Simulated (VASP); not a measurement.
BeAu:

```xyz
8
Lattice="4.6680 0.0000 0.0000 0.0000 4.6680 0.0000 0.0000 0.0000 4.6680" Properties=species:S:1:pos:R:3 pbc="T T T"
Be    3.9398    3.9398    3.9398
Be    3.0622    0.7282    1.6058
Be    1.6058    3.0622    0.7282
Be    0.7282    1.6058    3.0622
Au    0.7002    0.7002    0.7002
Au    1.6338    3.9678    3.0342
Au    3.0342    1.6338    3.9678
Au    3.9678    3.0342    1.6338
```

| Property | Result |
| --- | --- |
| Program | VASP 6.6.1 |
| Task | relaxation of cell and atoms |
| Functional | LDA |
| Potentials or basis | VASP PAW LDA potentials, release 64 (Be, Au) |
| Cutoff | 600 eV |
| k mesh | 4 × 4 × 4 |
| Occupations | fermi-dirac, width 0.05 eV |
| Spin | no spin polarisation |

At the start: pressure -4.3 GPa; volume 12.71 Å³/atom.

Task: How do energy, volume and symmetry change on relaxing?

Result: Over 11 steps the energy falls by 5.8 meV/atom and the volume is 12.39 Å³/atom (-2.6 %); space group P2_13 (No. 198, to 0.1 Å) before and after.

The path:
```csv
step,energy change (eV),largest force (eV/Å),pressure (GPa),volume (Å³)
1,0.0000,0.0838,-4.28,101.72
2,-0.0074,0.1103,4.37,96.80
3,-0.0369,0.0908,0.06,99.07
4,-0.0369,0.0912,0.16,99.02
5,-0.0394,0.0823,0.15,99.01
6,-0.0443,0.0558,0.17,98.97
7,-0.0423,0.1038,0.31,98.89
8,-0.0454,0.0359,0.20,98.94
9,-0.0457,0.0201,-0.54,99.36
10,-0.0458,0.0262,-0.25,99.19
11,-0.0464,0.0113,-0.11,99.11
```

Final structure:
```xyz
8
Lattice="4.6277 0.0000 0.0000 0.0000 4.6277 0.0000 0.0000 0.0000 4.6277" Properties=species:S:1:pos:R:3 pbc="T T T"
Be    3.9185    3.9185    3.9185
Be    3.0231    0.7092    1.6047
Be    1.6047    3.0231    0.7092
Be    0.7092    1.6047    3.0231
Au    0.7137    0.7137    0.7137
Au    1.6002    3.9140    3.0276
Au    3.0276    1.6002    3.9140
Au    3.9140    3.0276    1.6002
```

Timing: the LDA cell relaxation behind this (8 atoms in its input) needed 4.2 min on one MPI rank of Intel Xeon 8481C. Launch command: `mpirun -np 1 vasp_std > vasp.out`. The host was shared with other jobs, which can slow a run.
